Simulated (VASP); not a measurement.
# Mn (P6_3/mmc) in VASP: a series of runs, part 2 of 2

VASP 6.6.1.

## Step 3: Single point, LDA

This run uses another cell than the first one, of 10.05 Å³/atom, 1.042 times its volume.

INCAR reads:

```
PREC = Accurate ; ENCUT = 520
EDIFF = 1E-7 ; ISMEAR = -1
SIGMA = 0.1 ; LREAL = F
LASPH = T ; NELM = 100
ALGO = Normal ; ISIF = 2
LWAVE = F ; LCHARG = F
GGA = CA ; NBANDS = 34
```

KPOINTS reads:

```
Automatic mesh
0
Gamma
  17 17 5
```

POSCAR reads:

```
Mn
1.0
    2.4340047625      0.0000000000      0.0000000000
   -1.2170023812      2.1079099573      0.0000000000
    0.0000000000      0.0000000000      7.8377764739
Mn
4
Direct
    1.0000000000      0.0000000000      1.0000000000
    1.0000000000      1.0000000000      0.5000000000
    0.3333333333      0.6666666667      0.2500000000
    0.6666666667      0.3333333333      0.7500000000
```

Potentials or basis: VASP PAW LDA potentials, release 64 (Mn_pv).

Launch:

```console
$ cat potpaw_LDA.64/Mn_pv/POTCAR > POTCAR
$ mpirun -np 1 vasp_std > vasp.out
```

OUTCAR:

```text
PREC = Accurate
   ENCUT = 520
   EDIFF = 1E-7
   ISMEAR = -1
   LREAL = F
   LASPH = T
   NELM = 100
   ISIF = 2
   GGA = CA

 ion  position               nearest neighbor table
   1  0.000  0.000  0.000-   3 2.41   4 2.41   4 2.41   3 2.41   4 2.41   3 2.41
   2  0.000  0.000  0.500-   3 2.41   4 2.41   4 2.41   3 2.41   4 2.41   3 2.41
   3  0.333  0.667  0.250-   1 2.41   2 2.41   1 2.41   2 2.41   1 2.41   2 2.41
   4  0.667  0.333  0.750-   1 2.41   2 2.41   1 2.41   2 2.41   1 2.41   2 2.41

  LATTYP: Found a hexagonal cell.
 ALAT       =     2.4340047625
 C/A-ratio  =     3.2201155046

  Lattice vectors:

 A1 = (   2.4340047625,   0.0000000000,   0.0000000000)
 A2 = (  -1.2170023812,   2.1079099573,   0.0000000000)
 A3 = (   0.0000000000,   0.0000000000,   7.8377764739)

Analysis of symmetry for initial positions (statically):
=====================================================================
 Subroutine PRICEL returns:
 Original cell was already a primitive cell.

 Routine SETGRP: Setting up the symmetry group for a
 hexagonal supercell.

 Subroutine GETGRP returns: Found 24 space group operations
 (whereof 12 operations were pure point group operations)
 out of a pool of 24 trial point group operations.

The static configuration has the point symmetry D_3d.
 The point group associated with its full space group is D_6h.

Analysis of symmetry for dynamics (positions and initial velocities):
=====================================================================
 Subroutine PRICEL returns:
 Original cell was already a primitive cell.

 Routine SETGRP: Setting up the symmetry group for a
 hexagonal supercell.

 Subroutine GETGRP returns: Found 24 space group operations
 (whereof 12 operations were pure point group operations)
 out of a pool of 24 trial point group operations.

The dynamic configuration has the point symmetry D_3d.
[... 116 lines left out ...]
   NUPDOWN=      -1.0000    fix difference up-down
   EMIN   =  10.00;   EMAX   =-10.00  energy-range for DOS
   EFERMI =   0.00;   METHOD = LEGACY
   ISMEAR =    -1;   SIGMA  =   0.10  broadening in eV -4-tet -1-fermi 0-gaus
   EFERMI_NEDOS =   21; number of points for ismear=-14 and -15
   IALGO  =     38    algorithm
   IMIX   =      4    mixing-type and parameters
     AMIX     =   0.40;   BMIX     =  1.00
     AMIX_MAG =   1.60;   BMIX_MAG =  1.00
  volume/ion in A,a.u.               =      10.05        67.84
  Fermi-wavevector in a.u.,A,eV,Ry     =   1.783558  3.370435 43.281194  3.181078
  Thomas-Fermi vector in A             =   2.847721
   LORBIT       =      0    0 simple, 1 ext, 2 COOP (PROOUT), +10 PAW based schemes
   GGA     = CA    functional components
   LHFCALC =     F    Hartree Fock is set to
   AEXX    =    0.0000 exact exchange contribution
   IVDW    =     0    specifies the selected vdW correction
   LEPSILON=     F    determine dielectric tensor
   LRPA    =     F    only Hartree local field effects (RPA)
 non-spin polarized calculation
  energy-cutoff  :      520.00
  volume of cell :       40.21
 maximum number of plane-waves:      1113
 NGX is ok and might be reduce to    18
   NGX =  9   NGY =  9   NGZ = 29

 number of electron      52.0000008 magnetization

 Free energy of the ion-electron system (eV)
  ---------------------------------------------------
  ext. energy  EPLUGINS =         0.00000000
  ---------------------------------------------------
  free energy    TOTEN  =       -40.67804346 eV

  energy without entropy =      -40.52069276  energy(sigma->0) =      -40.59936811

 E-fermi :  11.2162     XC(G=0): -14.7815

 val. band max:       11.2100699505   @ k =   0.2941   0.0588   0.0000
 cond. band min:      11.2167470699   @ k =   0.4118   0.1176   0.4000
 fundamental gap:      0.0066771194
 Fermi energy:        11.2161591150

 k-point     1 :       0.0000    0.0000    0.0000
  band No.  band energies     occupation
      1     -36.8608      2.00000
      2     -36.4052      2.00000
      3     -36.3323      2.00000
      4     -36.0038      2.00000
      5     -36.0038      2.00000
      6     -35.9391      2.00000
[... 877 lines left out ...]
     33      13.1174      0.00000
     34      13.7652      0.00000

 [... further k-points ...]
[... 5 lines left out ...]
  --------------------------------------------------------------------------------------
  -------------------------------------------------------------------------------------
  Total        0.1141266      0.1141266      0.0569912      0.0000000      0.0000000     -0.0000000
  in kB        4.5470641      4.5470641      2.2706592      0.0000000      0.0000000     -0.0000000
  external PRESSURE =       3.7882625 kB  Pullay stress =       0.0000000 kB

 VOLUME and BASIS-vectors are now :
 -----------------------------------------------------------------------------
  energy-cutoff  :      520.00
  volume of cell :       40.21
      direct lattice vectors                 reciprocal lattice vectors
     2.434004762  0.000000000  0.000000000     0.410845540  0.237201783  0.000000000
    -1.217002381  2.107909957  0.000000000     0.000000000  0.474403566  0.000000000
     0.000000000  0.000000000  7.837776474     0.000000000  0.000000000  0.127587206

 POSITION                                       TOTAL-FORCE (eV/Angst)
 -----------------------------------------------------------------------------------
      0.00000      0.00000      0.00000         0.000000      0.000000      0.000000
      0.00000      0.00000      3.91889        -0.000000      0.000000      0.000000
     -0.00000      1.40527      1.95944        -0.000000     -0.000000      0.000000
      1.21700      0.70264      5.87833         0.000000      0.000000     -0.000000
 -----------------------------------------------------------------------------------
    total drift:                                0.000000     -0.000000      0.000000

  FREE ENERGIE OF THE ION-ELECTRON SYSTEM (eV)
  ---------------------------------------------------
  free  energy   TOTEN  =       -40.6780434630 eV

  energy  without entropy=      -40.5206927605  energy(sigma->0) =      -40.59936811
```

OSZICAR:

```text
N       E                     dE             d eps       ncg     rms          rms(c)
DAV:   1     0.622083975302E+03    0.62208E+03   -0.29482E+04  7052   0.218E+03
DAV:   2    -0.563443216719E+01   -0.62772E+03   -0.60810E+03  6748   0.589E+02
DAV:   3    -0.461639804390E+02   -0.40530E+02   -0.38561E+02  7296   0.166E+02
DAV:   4    -0.473923048550E+02   -0.12283E+01   -0.11893E+01  7782   0.285E+01
DAV:   5    -0.474172915325E+02   -0.24987E-01   -0.24943E-01  7530   0.423E+00    0.288E+01
DAV:   6    -0.409093940526E+02    0.65079E+01   -0.46462E+01  7074   0.609E+01    0.322E+00
DAV:   7    -0.408219993256E+02    0.87395E-01   -0.16001E+00  7450   0.145E+01    0.461E+00
DAV:   8    -0.407351635032E+02    0.86836E-01   -0.55398E-01  8142   0.925E+00    0.171E+00
DAV:   9    -0.406810297832E+02    0.54134E-01   -0.41673E-02  7710   0.258E+00    0.425E-01
DAV:  10    -0.406780465399E+02    0.29832E-02   -0.83316E-03  7512   0.661E-01    0.979E-02
DAV:  11    -0.406780377245E+02    0.88154E-05   -0.33625E-04  6934   0.176E-01    0.388E-02
DAV:  12    -0.406780455169E+02   -0.77925E-05   -0.34930E-05  7122   0.715E-02    0.170E-02
DAV:  13    -0.406780437836E+02    0.17333E-05   -0.70216E-06  7438   0.273E-02    0.649E-03
DAV:  14    -0.406780434638E+02    0.31982E-06   -0.94235E-07  7314   0.110E-02    0.657E-04
DAV:  15    -0.406780434630E+02    0.86220E-09   -0.71841E-08  3442   0.269E-03
   1 F= -.40678043E+02 E0= -.40599368E+02  d E =-.157351E+00
```

Wall time 75 s (1 thread of Intel Xeon 6975P-C (Granite Rapids), shared host); peak memory 0.2 GiB.

Results:

- Free energy: -40.6780 eV
- Pressure: 0.4 GPa
- Band gap on the k mesh: zero (band 26 reaches 12.62 eV, above the bottom of band 27 at 10.25 eV)

Stress tensor (GPa, compression positive):
```
0.45 0.00 0.00
0.00 0.45 0.00
0.00 0.00 0.23
```

Caveat: the run has no spin polarisation.

## Step 4: Single point, LDA (volume scaled by 1.04)

INCAR reads:

```
ALGO     = Normal         # electronic algorithm
EDIFF    = 1E-6           # SCF threshold, eV
ENCUT    = 520            # plane-wave cutoff, eV
GGA      = CA             # functional
ISIF     = 2              # what is computed and relaxed
ISMEAR   = -1             # smearing method
LASPH    = T              # aspherical terms in the spheres
LCHARG   = F              # write CHGCAR
LREAL    = F              # projectors in reciprocal space
LWAVE    = F              # write WAVECAR
NBANDS   = 34             # bands
NELM     = 60             # most SCF steps
PREC     = Accurate       # precision mode
SIGMA    = 0.1            # smearing width, eV
```

KPOINTS reads:

```
k-points
0
Gamma
  17 17 5
```

POSCAR reads:

```
Mn
1.0
    2.4660348141      0.0000000000      0.0000000000
   -1.2330174070      2.1356487956      0.0000000000
    0.0000000000      0.0000000000      7.9409169396
Mn
4
Direct
    1.0000000000      0.0000000000      1.0000000000
    1.0000000000      1.0000000000      0.5000000000
    0.3333333333      0.6666666667      0.2500000000
    0.6666666667      0.3333333333      0.7500000000
```

Potentials or basis: VASP PAW LDA potentials, release 64 (Mn_pv).

Launch:

```console
$ cat potpaw_LDA.64/Mn_pv/POTCAR > POTCAR
$ mpirun -np 1 vasp_std > vasp.out
```

OUTCAR:

```text
EDIFF = 1E-6
   ENCUT = 520
   GGA = CA
   ISIF = 2
   ISMEAR = -1
   LASPH = T
   LREAL = F
   NELM = 60
   PREC = Accurate

 ion  position               nearest neighbor table
   1  0.000  0.000  0.000-   3 2.44   4 2.44   3 2.44   4 2.44   4 2.44   3 2.44
   2  0.000  0.000  0.500-   3 2.44   4 2.44   3 2.44   4 2.44   4 2.44   3 2.44
   3  0.333  0.667  0.250-   1 2.44   2 2.44   1 2.44   2 2.44   1 2.44   2 2.44
   4  0.667  0.333  0.750-   1 2.44   2 2.44   1 2.44   2 2.44   1 2.44   2 2.44

  LATTYP: Found a hexagonal cell.
 ALAT       =     2.4660348141
 C/A-ratio  =     3.2201155045

  Lattice vectors:

 A1 = (   2.4660348141,   0.0000000000,   0.0000000000)
 A2 = (  -1.2330174070,   2.1356487956,   0.0000000000)
 A3 = (   0.0000000000,   0.0000000000,   7.9409169396)

Analysis of symmetry for initial positions (statically):
=====================================================================
 Subroutine PRICEL returns:
 Original cell was already a primitive cell.

 Routine SETGRP: Setting up the symmetry group for a
 hexagonal supercell.
[... 169 lines left out ...]

  energy without entropy =      -40.45324177  energy(sigma->0) =      -40.53689869

 E-fermi :  10.6281     XC(G=0): -14.5377

 val. band max:       10.6267745477   @ k =   0.2941   0.0588   0.0000
 cond. band min:      10.6288025835   @ k =   0.0588  -0.0000   0.0000
 fundamental gap:      0.0020280358
 Fermi energy:        10.6280992461

 k-point     1 :       0.0000    0.0000    0.0000
  band No.  band energies     occupation
      1     -37.3653      2.00000
      2     -36.9650      2.00000
      3     -36.8959      2.00000
      4     -36.6108      2.00000
      5     -36.6108      2.00000
      6     -36.5534      2.00000
[... 877 lines left out ...]
     33      12.4223      0.00000
     34      13.0328      0.00000

 [... further k-points ...]

------------------------ aborting loop because EDIFF is reached ----------------------------------------

  FORCE on cell =-STRESS in cart. coord.  units (eV):
  Direction    XX          YY          ZZ          XY          YZ          ZX
  --------------------------------------------------------------------------------------
  -------------------------------------------------------------------------------------
  Total       -3.0032456     -3.0032456     -3.0629588     -0.0000000      0.0000000      0.0000000
  in kB     -115.0540044   -115.0540044   -117.3416120     -0.0000000      0.0000000      0.0000000
  external PRESSURE =    -115.8165402 kB  Pullay stress =       0.0000000 kB

 VOLUME and BASIS-vectors are now :
 -----------------------------------------------------------------------------
  energy-cutoff  :      520.00
  volume of cell :       41.82
      direct lattice vectors                 reciprocal lattice vectors
     2.466034814  0.000000000  0.000000000     0.405509279  0.234120892  0.000000000
    -1.233017407  2.135648796  0.000000000     0.000000000  0.468241783  0.000000000
     0.000000000  0.000000000  7.940916940     0.000000000  0.000000000  0.125930042

 POSITION                                       TOTAL-FORCE (eV/Angst)
 -----------------------------------------------------------------------------------
      0.00000      0.00000      0.00000        -0.000000      0.000000     -0.000000
      0.00000      0.00000      3.97046        -0.000000      0.000000     -0.000000
     -0.00000      1.42377      1.98523        -0.000000      0.000000      0.000000
      1.23302      0.71188      5.95569         0.000000      0.000000     -0.000000
 -----------------------------------------------------------------------------------
    total drift:                                0.000000     -0.000000      0.000000

  FREE ENERGIE OF THE ION-ELECTRON SYSTEM (eV)
  ---------------------------------------------------
  free  energy   TOTEN  =       -40.6205556218 eV

  energy  without entropy=      -40.4532417671  energy(sigma->0) =      -40.53689869
```

It took 72 s on 1 thread of Intel Xeon 6975P-C (Granite Rapids), shared host; peak memory 0.2 GiB.

What came out:

```
Free energy            : -40.6206 eV
Pressure               : -11.6 GPa
Band gap on the k mesh : zero (band 26 reaches 11.94 eV, above the bottom of band 27 at 9.72 eV)
```

Stress tensor (GPa, compression positive):
```
-11.51   0.00   0.00
  0.00 -11.51   0.00
  0.00   0.00 -11.73
```

Levels at points of the mesh, in eV from the Fermi level:
```
           k point  band 22  band 23  band 24  band 25  band 26  band 27  band 28  band 29  band 30  band 31
(0.00, 0.00, 0.00)    -1.23    -1.04    -0.81    -0.81    -0.73    -0.73     0.23     0.23     0.71     0.71
```

Caveat: the cell differs from its parent crystal (volume scaled by 1.04); the run has no spin polarisation. Spin polarisation is off, so any magnetic state and its effect on volume and gap are missing.

## Step 5: Single point, LDA (volume scaled by 1.08)

INCAR reads:

```
SYSTEM = Mn
ALGO = Normal
EDIFF = 1E-7
ENCUT = 520
GGA = CA
ISIF = 2
ISMEAR = -1
LASPH = .True.
LCHARG = .False.
LREAL = .False.
LWAVE = .False.
NBANDS = 34
NELM = 100
PREC = Accurate
SIGMA = 0.1
```

KPOINTS reads:

```
k-points
0
Gamma
  17 17 5
  0 0 0
```

POSCAR reads:

```
Mn
1.0
    2.4972537588      0.0000000000      0.0000000000
   -1.2486268794      2.1626851948      0.0000000000
    0.0000000000      0.0000000000      8.0414455475
Mn
4
Direct
    1.0000000000      0.0000000000      1.0000000000
    1.0000000000      1.0000000000      0.5000000000
    0.3333333333      0.6666666667      0.2500000000
    0.6666666667      0.3333333333      0.7500000000
```

Potentials or basis: VASP PAW LDA potentials, release 64 (Mn_pv).

Launch:

```console
$ cat potpaw_LDA.64/Mn_pv/POTCAR > POTCAR
$ mpirun -np 1 vasp_std > vasp.out
```

OUTCAR:

```text
SYSTEM = Mn
   EDIFF = 1E-7
   ENCUT = 520
   GGA = CA
   ISIF = 2
   ISMEAR = -1
   LASPH = .True.
   LREAL = .False.
   NELM = 100
   PREC = Accurate

 ion  position               nearest neighbor table
   1  0.000  0.000  0.000-   3 2.47   4 2.47   3 2.47   4 2.47   4 2.47   3 2.47
   2  0.000  0.000  0.500-   3 2.47   4 2.47   3 2.47   4 2.47   4 2.47   3 2.47
   3  0.333  0.667  0.250-   1 2.47   2 2.47   1 2.47   2 2.47   1 2.47   2 2.47
   4  0.667  0.333  0.750-   1 2.47   2 2.47   1 2.47   2 2.47   1 2.47   2 2.47

  LATTYP: Found a hexagonal cell.
 ALAT       =     2.4972537588
 C/A-ratio  =     3.2201155045
[... 1088 lines left out ...]
  --------------------------------------------------------------------------------------
  -------------------------------------------------------------------------------------
  Total       -5.7200742     -5.7200742     -5.7996577      0.0000000     -0.0000000      0.0000000
  in kB     -211.0192801   -211.0192801   -213.9551946      0.0000000     -0.0000000      0.0000000
  external PRESSURE =    -211.9979182 kB  Pullay stress =       0.0000000 kB

 VOLUME and BASIS-vectors are now :
 -----------------------------------------------------------------------------
  energy-cutoff  :      520.00
  volume of cell :       43.43
      direct lattice vectors                 reciprocal lattice vectors
     2.497253759  0.000000000  0.000000000     0.400439882  0.231194074  0.000000000
    -1.248626879  2.162685195  0.000000000     0.000000000  0.462388147  0.000000000
     0.000000000  0.000000000  8.041445548     0.000000000  0.000000000  0.124355751

 POSITION                                       TOTAL-FORCE (eV/Angst)
 -----------------------------------------------------------------------------------
      0.00000      0.00000      0.00000         0.000000      0.000000     -0.000000
      0.00000      0.00000      4.02072         0.000000      0.000000     -0.000000
     -0.00000      1.44179      2.01036         0.000000     -0.000000      0.000000
      1.24863      0.72090      6.03108        -0.000000      0.000000     -0.000000
 -----------------------------------------------------------------------------------
    total drift:                                0.000000     -0.000000      0.000000

  FREE ENERGIE OF THE ION-ELECTRON SYSTEM (eV)
  ---------------------------------------------------
  free  energy   TOTEN  =       -40.4551087353 eV

  energy  without entropy=      -40.2775178874  energy(sigma->0) =      -40.36631331
```

stdout:

```text
POSCAR found type information on POSCAR Mn
 POSCAR found :  1 types and       4 ions
 scaLAPACK will be used
 LDA part: xc-table for (Slater(with rela. corr.)+CA(PZ))
 , standard interpolation
 POSCAR, INCAR and KPOINTS ok, starting setup
 FFT: planning ... GRIDC
 FFT: planning ... GRID_SOFT
 FFT: planning ... GRID
 WAVECAR not read
 entering main loop
```

Wall time 93 s (1 thread of Intel Xeon 6975P-C (Granite Rapids), shared host); peak memory 0.21 GiB.

Results:

```
Free energy            : -40.4551 eV
Pressure               : -21.2 GPa
Band gap on the k mesh : zero (band 26 reaches 11.33 eV, above the bottom of band 27 at 9.23 eV)
```

Stress tensor (GPa, compression positive):
```
-21.10   0.00   0.00
  0.00 -21.10   0.00
  0.00   0.00 -21.40
```

Caveat: the cell differs from its parent crystal (volume scaled by 1.08); the run has no spin polarisation.

## Step 6: Overview

| cell | gap on the mesh (eV) | pressure (GPa) |
| --- | --- | --- |
| a = 2.401, b = 2.401, c = 7.732 Å, angles 90.0, 90.0, 120.0°, 4 atoms | none | 15.2 |
| a = 2.434, b = 2.434, c = 7.838 Å, angles 90.0, 90.0, 120.0°, 4 atoms | none | 0.4 |
| a = 2.466, b = 2.466, c = 7.941 Å, angles 90.0, 90.0, 120.0°, 4 atoms | none | -11.6 |
| a = 2.497, b = 2.497, c = 8.041 Å, angles 90.0, 90.0, 120.0°, 4 atoms | none | -21.2 |

Alike in all rows: task single point; level LDA; potentials or basis VASP PAW LDA potentials, release 64 (Mn_pv); no spin polarisation; k mesh 17 × 17 × 5; cutoff (eV) 520; smearing fermi-dirac 0.1 eV.

Caveats: the run has no spin polarisation.

Absolute energies hang on the potentials; compare differences alone.
